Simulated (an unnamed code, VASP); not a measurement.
# One calculation of La3Hf, two programs

File INCAR:

```
PREC     = Accurate       # precision mode
ENCUT    = 600            # plane-wave cutoff, eV
EDIFF    = 1E-6           # SCF threshold, eV
ISMEAR   = 0              # smearing method
SIGMA    = 0.1            # smearing width, eV
LREAL    = F              # projectors in reciprocal space
LASPH    = T              # aspherical terms in the spheres
NELM     = 100            # most SCF steps
ALGO     = Fast           # electronic algorithm
ISIF     = 3              # what is computed and relaxed
LWAVE    = F              # write WAVECAR
LCHARG   = F              # write CHGCAR
GGA      = PE             # functional
IBRION   = 2              # ionic algorithm
NSW      = 100            # ionic steps
EDIFFG   = -0.01          # ionic threshold
```

File KPOINTS:

```
regular mesh
0
Gamma
  10 10 10
```

POSCAR

```
La3Hf
1.0
    0.0000000000      3.9854828029      3.9854828029
    3.9854828029      0.0000000000      3.9854828029
    3.9854828029      3.9854828029      0.0000000000
La Hf
3 1
Direct
    0.2500000000      0.2500000000      0.2500000000
    0.0000000000      0.0000000000      0.0000000000
    0.7500000000      0.7500000000      0.7500000000
    0.5000000000      0.5000000000      0.5000000000
```

Input for the unnamed code:

```yaml
crystal:
  lattice:
    - [0.0, 3.9854828029, 3.9854828029]
    - [3.9854828029, 0.0, 3.9854828029]
    - [3.9854828029, 3.9854828029, 0.0]
  atoms:
    - { symbol: La, position: [0.25, 0.25, 0.25] }
    - { symbol: La, position: [0.0, 0.0, 0.0] }
    - { symbol: La, position: [0.75, 0.75, 0.75] }
    - { symbol: Hf, position: [0.5, 0.5, 0.5] }
basis:
  ecutwfc: 420
kpoints:
  mp_grid: { grid: [10, 10, 10] }
hamiltonian:
  xc: pbe
scf:
  occupations: { method: gaussian, width: 0.1 }
output:
  forces: true
  stress: true
  eigenvalues: true
relax:
  adjacent_minimum: "off"
  f_tol: 0.01
  max_steps: 80
  cell: { stress_tol: 0.05 }
```

Alike in both runs: task relaxation of cell and atoms; functional PBE; k mesh 10 × 10 × 10; occupations gaussian, width 0.1 eV; no spin polarisation.

|  | VASP | unnamed code |
| --- | --- | --- |
| version | VASP 6.6.1 | unnamed code |
| potentials or method | VASP PAW PBE potentials, release 64 (La, Hf_pv) | scalar-relativistic, plane waves, PAW |
| plane-wave cutoff (eV) | 600 | 420 |
| valence electrons in the cell | 43 | 59 |

|  | VASP | unnamed code | unnamed code less VASP |
| --- | --- | --- | --- |
| gap on the k mesh at the Fermi level, each at its own relaxed structure (eV) | none | none | - |
| relaxed volume (Å³/atom) | 32.11 | 32.12 | +0.012 |
| relaxed length of the cell vector where the two differ most in proportion (Å) | 5.663 | 5.664 | +0.0007 |

A gap of «none» marks a metal or a gap that the smearing closes. VASP's potentials hold 43 valence electrons a cell and the unnamed code's 59, so a difference there can come from the potentials and not from the codes.

Spin-orbit coupling is off throughout.

How long it took:

- unnamed code: 43 s of wall time on 1 thread of an Intel Xeon at 2.7 GHz, started by `dft run input.yaml --threads 1 --pin off --max-ram 2560MiB --backend cpu --events-out ev --progress --plain --runs-dir out`.

Each time is that of a single run on a shared host, so it is rough. The unnamed code's time covers its whole relaxation, of 3 steps. The unnamed code was a development build.
